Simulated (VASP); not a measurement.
# Ir (Fm-3m) in VASP: single point with PBEsol

Aim: the single point of Ir with PBEsol.

Everything below comes from runs of VASP 6.6.1. Logs are shortened: lines on timing, memory, paths and dates and some standing lists are left out, and cuts for length are marked.

### 1 The cell of the first run

Symmetry: Fm-3m, No. 225, cubic system. The conventional cell has a = 3.830 Å, b = 3.830 Å, c = 3.830 Å, α = 90.00°, β = 90.00°, γ = 90.00°. Within 3.6 Å of Ir (site symmetry m-3m) lie 12 Ir at 2.71 Å.

### 2 Single point, PBEsol

INCAR

```
PREC = Accurate
ENCUT = 500
EDIFF = 1E-6
ISMEAR = 1
SIGMA = 0.1
LREAL = F
LASPH = T
NELM = 120
ALGO = Normal
ISIF = 2
LWAVE = F
LCHARG = F
GGA = PS
NBANDS = 10
GGA_COMPAT = F
```

KPOINTS

```
regular mesh
0
Gamma
  24 24 24
```

POSCAR

```
Ir
1.0
    0.0000000000      1.9151157075      1.9151157075
    1.9151157075      0.0000000000      1.9151157075
    1.9151157075      1.9151157075      0.0000000000
Ir
1
Direct
    0.0000000000      0.0000000000      0.0000000000
```

Potentials or basis: VASP PAW PBE potentials, release 64 (Ir).

Command:

```bash
cat potpaw_PBE.64/Ir/POTCAR > POTCAR
mpirun -np 1 vasp_std > vasp.out
```

OUTCAR:

```text
PREC = Accurate
   ENCUT = 500
   EDIFF = 1E-6
   ISMEAR = 1
   LREAL = F
   LASPH = T
   NELM = 120
   ISIF = 2
   GGA = PS

 ion  position               nearest neighbor table
   1  0.000  0.000  0.000-

  LATTYP: Found a face centered cubic cell.
 ALAT       =     3.8302314150

  Lattice vectors:

 A1 = (   0.0000000000,   1.9151157075,   1.9151157075)
 A2 = (   1.9151157075,   0.0000000000,   1.9151157075)
 A3 = (   1.9151157075,   1.9151157075,   0.0000000000)

Analysis of symmetry for initial positions (statically):
=====================================================================
 Subroutine PRICEL returns:
 Original cell was already a primitive cell.

 Routine SETGRP: Setting up the symmetry group for a
 face centered cubic supercell.

 Subroutine GETGRP returns: Found 48 space group operations
 (whereof 48 operations were pure point group operations)
 out of a pool of 48 trial point group operations.

The static configuration has the point symmetry O_h .

Analysis of symmetry for dynamics (positions and initial velocities):
=====================================================================
 Subroutine PRICEL returns:
 Original cell was already a primitive cell.

 Routine SETGRP: Setting up the symmetry group for a
 face centered cubic supercell.

 Subroutine GETGRP returns: Found 48 space group operations
 (whereof 48 operations were pure point group operations)
 out of a pool of 48 trial point group operations.

The dynamic configuration has the point symmetry O_h .

 Subroutine INISYM returns: Found 48 space group operations
 (whereof 48 operations are pure point group operations),
 and found     1 'primitive' translations

----------------------------------------------------------------------------------------

                                     Primitive cell

  volume of cell :      14.0480

  direct lattice vectors                    reciprocal lattice vectors
     0.000000000  1.915115708  1.915115708    -0.261080831  0.261080831  0.261080831
     1.915115708  0.000000000  1.915115708     0.261080831 -0.261080831  0.261080831
     1.915115708  1.915115708  0.000000000     0.261080831  0.261080831 -0.261080831

  length of vectors
     2.708382607  2.708382607  2.708382607     0.452205264  0.452205264  0.452205264

  position of ions in fractional coordinates (direct lattice)
     0.000000000  0.000000000  0.000000000

  ion indices of the primitive-cell ions
   primitive index   ion index
                 1           1

----------------------------------------------------------------------------------------

 KPOINTS: regular mesh

Automatic generation of k-mesh.
 Grid dimensions read from file:
 generate k-points for:   24   24   24

 Generating k-lattice:

  Cartesian coordinates                     Fractional coordinates (reciprocal lattice)
    -0.010878368  0.010878368  0.010878368     0.041666667  0.000000000  0.000000000
     0.010878368 -0.010878368  0.010878368     0.000000000  0.041666667  0.000000000
     0.010878368  0.010878368 -0.010878368     0.000000000  0.000000000  0.041666667

  Length of vectors
     0.018841886  0.018841886  0.018841886

  Shift w.r.t. Gamma in fractional coordinates (k-lattice)
     0.000000000  0.000000000  0.000000000

 Subroutine IBZKPT returns following result:
 ===========================================

 Found    413 irreducible k-points:

 Following reciprocal coordinates:
            Coordinates               Weight
  0.000000  0.000000  0.000000      1.000000
  0.041667  0.000000  0.000000      8.000000
  0.083333  0.000000  0.000000      8.000000
  0.125000  0.000000  0.000000      8.000000
  0.166667  0.000000  0.000000      8.000000
  0.208333  0.000000  0.000000      8.000000
[... 16 lines left out ...]
  0.416667  0.041667  0.000000     24.000000
  0.458333  0.041667  0.000000     24.000000
 [... further k-points ...]
   k-points           NKPTS =    413   k-points in BZ     NKDIM =    413   number of bands    NBANDS=     10
   number of dos      NEDOS =    301   number of ions     NIONS =      1
   total plane-waves  NPLWV =   8000
   dimension x,y,z NGX =    20 NGY =   20 NGZ =   20
   dimension x,y,z NGXF=    40 NGYF=   40 NGZF=   40
   ions per type =               1
   NGX,Y,Z   is equivalent  to a cutoff of  12.28, 12.28, 12.28 a.u.
   NGXF,Y,Z  is equivalent  to a cutoff of  24.55, 24.55, 24.55 a.u.
 SYSTEM =  unknown system
   PREC   = accura    normal or accurate (medium, high low for compatibility)
   ISTART =      0    job   : 0-new  1-cont  2-samecut
   ICHARG =      2    charge: 1-file 2-atom 10-const
   ISPIN  =      1    spin polarized calculation?
   LNONCOLLINEAR =      F non collinear calculations
   LSORBIT =      F    spin-orbit coupling
   LASPH  =      T    aspherical Exc in radial PAW
   ENCUT  =  500.0 eV  36.75 Ry    6.06 a.u.   4.94  4.94  4.94*2*pi/ulx,y,z
   NELM   =    120;   NELMIN=  2; NELMDL= -5     # of ELM steps
   EDIFF  = 0.1E-05   stopping-criterion for ELM
   LREAL  =      F    real-space projection
   EDIFFG = 0.1E-04   stopping-criterion for IOM
   NSW    =      0    number of steps for IOM
   IBRION =     -1    ionic relax: 0-MD 1-quasi-New 2-CG
   NFREE  =      0    steps in history (QN), initial steepest desc. (CG)
   ISIF   =      2    stress and relaxation
   ISYM   =      2    0-nonsym 1-usesym 2-fastsym
   POTIM  = 0.5000    time-step for ionic-motion
   TEBEG  =    0.0;   TEEND  =   0.0 temperature during run
   PSTRESS=    0.0 pullay stress
   NELECT =       9.0000    total number of electrons
   NUPDOWN=      -1.0000    fix difference up-down
   EMIN   =  10.00;   EMAX   =-10.00  energy-range for DOS
   EFERMI =   0.00;   METHOD = LEGACY
   ISMEAR =     1;   SIGMA  =   0.10  broadening in eV -4-tet -1-fermi 0-gaus
   EFERMI_NEDOS =   21; number of points for ismear=-14 and -15
   IALGO  =     38    algorithm
   IMIX   =      4    mixing-type and parameters
     AMIX     =   0.40;   BMIX     =  1.00
     AMIX_MAG =   1.60;   BMIX_MAG =  1.00
  volume/ion in A,a.u.               =      14.05        94.80
  Fermi-wavevector in a.u.,A,eV,Ry     =   1.411293  2.666958 27.099392  1.991749
  Thomas-Fermi vector in A             =   2.533160
   LORBIT       =      0    0 simple, 1 ext, 2 COOP (PROOUT), +10 PAW based schemes
   GGA     = PS    functional components
   LHFCALC =     F    Hartree Fock is set to
   AEXX    =    0.0000 exact exchange contribution
   IVDW    =     0    specifies the selected vdW correction
   LEPSILON=     F    determine dielectric tensor
   LRPA    =     F    only Hartree local field effects (RPA)
 non-spin polarized calculation
 Methfessel and Paxton  Order N= 1 SIGMA  =   0.10
  energy-cutoff  :      500.00
  volume of cell :       14.05
 maximum number of plane-waves:       370
   NGX =  9   NGY =  9   NGZ =  9

 number of electron       9.0000000 magnetization

 Free energy of the ion-electron system (eV)
  ---------------------------------------------------
  ext. energy  EPLUGINS =         0.00000000
  ---------------------------------------------------
  free energy    TOTEN  =        -9.81885608 eV

  energy without entropy =       -9.81864299  energy(sigma->0) =       -9.81878505

 E-fermi :  10.3754     XC(G=0): -14.1427

 val. band max:       10.3750301652   @ k =   0.5000   0.4583   0.0417
 cond. band min:      10.3783632049   @ k =  -0.3750   0.1250   0.0000
 fundamental gap:      0.0033330398
 Fermi energy:        10.3754215395

 k-point     1 :       0.0000    0.0000    0.0000
  band No.  band energies     occupation
      1      -0.8985      2.00000
      2       6.4246      2.00000
      3       6.4246      2.00000
      4       6.4246      2.00000
      5       9.1709      2.00000
      6       9.1709      2.00000
      7      24.6732      0.00000
      8      30.2889      0.00000
      9      30.2889      0.00000
     10      30.2889      0.00000

 k-point     2 :       0.0417    0.0000    0.0000
  band No.  band energies     occupation
      1      -0.8202      2.00000
      2       6.3816      2.00000
      3       6.4593      2.00000
      4       6.4593      2.00000
      5       9.1478      2.00000
      6       9.1478      2.00000
      7      24.8104      0.00000
      8      29.8350      0.00000
      9      30.4183      0.00000
     10      30.4183      0.00000

 k-point     3 :       0.0833    0.0000    0.0000
  band No.  band energies     occupation
      1      -0.5896      2.00000
      2       6.2629      2.00000
      3       6.5563      2.00000
      4       6.5563      2.00000
      5       9.0885      2.00000
      6       9.0885      2.00000
      7      25.2036      0.00000
      8      28.8329      0.00000
      9      30.7997      0.00000
     10      30.7997      0.00000

 k-point     4 :       0.1250    0.0000    0.0000
  band No.  band energies     occupation
      1      -0.2210      2.00000
      2       6.0988      2.00000
      3       6.6925      2.00000
      4       6.6925      2.00000
      5       9.0243      2.00000
      6       9.0243      2.00000
      7      25.7891      0.00000
      8      27.6843      0.00000
      9      31.4131      0.00000
     10      31.4131      0.00000
[... 222 lines left out ...]
 k-point    22 :       0.3750    0.0417    0.0000
  band No.  band energies     occupation
      1       2.1672      2.00000
      2       6.4947      2.00000
      3       6.6385      2.00000
      4       7.1612      2.00000
      5      10.3712      1.07122
      6      10.6703     -0.00025
      7      20.7841      0.00000
      8      25.4754      0.00000
      9      31.5344      0.00000
     10      32.5088      0.00000

 k-point    23 :       0.4167    0.0417    0.0000
  band No.  band energies     occupation
      1       2.2180      2.00000
      2       6.3745      2.00000
      3       6.5204      2.00000
      4       7.9912      2.00000
      5      10.8889     -0.00000
      6      11.0116     -0.00000
      7      19.4368      0.00000
      8      24.8890      0.00000
      9      30.7458      0.00000
     10      31.4317      0.00000

 k-point    24 :       0.4583    0.0417    0.0000
  band No.  band energies     occupation
      1       2.2224      2.00000
      2       6.2940      2.00000
      3       6.4326      2.00000
      4       8.7370      2.00000
      5      11.2334     -0.00000
      6      11.3426     -0.00000
      7      18.3044      0.00000
      8      24.5146      0.00000
      9      30.2466      0.00000
     10      30.6014      0.00000

 [... further k-points ...]

------------------------ aborting loop because EDIFF is reached ----------------------------------------

  FORCE on cell =-STRESS in cart. coord.  units (eV):
  Direction    XX          YY          ZZ          XY          YZ          ZX
  --------------------------------------------------------------------------------------
  -------------------------------------------------------------------------------------
  Total        0.0851523      0.0851523      0.0851523     -0.0000000      0.0000000     -0.0000000
  in kB        9.7116214      9.7116214      9.7116214     -0.0000000      0.0000000     -0.0000000
  external PRESSURE =       9.7116214 kB  Pullay stress =       0.0000000 kB

 VOLUME and BASIS-vectors are now :
 -----------------------------------------------------------------------------
  energy-cutoff  :      500.00
  volume of cell :       14.05
      direct lattice vectors                 reciprocal lattice vectors
     0.000000000  1.915115708  1.915115708    -0.261080831  0.261080831  0.261080831
     1.915115708  0.000000000  1.915115708     0.261080831 -0.261080831  0.261080831
     1.915115708  1.915115708  0.000000000     0.261080831  0.261080831 -0.261080831

 POSITION                                       TOTAL-FORCE (eV/Angst)
 -----------------------------------------------------------------------------------
      0.00000      0.00000      0.00000        -0.000000     -0.000000     -0.000000
 -----------------------------------------------------------------------------------
    total drift:                                0.000000      0.000000      0.000000

  FREE ENERGIE OF THE ION-ELECTRON SYSTEM (eV)
  ---------------------------------------------------
  free  energy   TOTEN  =        -9.8188560828 eV

  energy  without entropy=       -9.8186429865  energy(sigma->0) =       -9.81878505
```

It took 61 s on 1 thread of Intel Xeon 8481C, shared host; peak memory 0.17 GiB.

Results:

| Item | Value |
| --- | --- |
| Free energy | -9.8189 eV |
| Pressure | 1.0 GPa |
| Band gap on the k mesh | zero (an odd number of electrons rules out a gap without spin polarisation) |

Caveat: the PAW data sets were made with another functional, which shifts forces and pressure a little; spin-orbit coupling is left out, which moves the levels of the heavy elements.
